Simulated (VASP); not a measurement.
A run of VASP 6.6.1:

Contents of INCAR:

```
  ALGO = Normal
  EDIFF = 1E-6
  ENCUT = 750
  GGA = PE
  GGA_COMPAT = False
  ISIF = 2
  ISMEAR = -1
  LASPH = True
  LCHARG = False
  LREAL = False
  LWAVE = False
  NBANDS = 44
  NELM = 120
  PREC = Accurate
  SIGMA = 0.005
```

File KPOINTS:

```
k-points
0
Gamma
  4 4 4
```

Contents of POSCAR:

```
Li6Pb3N
1.0
    0.0000000000      4.4585810000      4.4585810000
    4.4585810000      0.0000000000      4.4585810000
    4.4585810000      4.4585810000      0.0000000000
Pb N Li
3 1 6
Direct
    0.0000000000      0.0000000000      0.0000000000
    0.7500000000      0.7500000000      0.7500000000
    0.2500000000      0.2500000000      0.2500000000
    0.5000000000      0.5000000000      0.5000000000
    0.3176000000      0.6824000000      0.3176000000
    0.3176000000      0.6824000000      0.6824000000
    0.6824000000      0.3176000000      0.6824000000
    0.6824000000      0.3176000000      0.3176000000
    0.3176000000      0.3176000000      0.6824000000
    0.6824000000      0.6824000000      0.3176000000
```

Potentials or basis: VASP PAW PBE potentials, release 64 (Pb_d, N, Li_sv).

Command:

```bash
$ cat potpaw_PBE.64/Pb_d/POTCAR potpaw_PBE.64/N/POTCAR potpaw_PBE.64/Li_sv/POTCAR > POTCAR
$ mpirun -np 1 vasp_std > vasp.out
```

Hardware: 1 thread of Intel Xeon 8481C, on a shared host.

Task: How long does it take, and how much memory?

Result: Run time: 5.6 min on 1 thread of Intel Xeon 8481C (shared host), peak memory 0.47 GiB. Counts: scf iterations 17, k points 8.
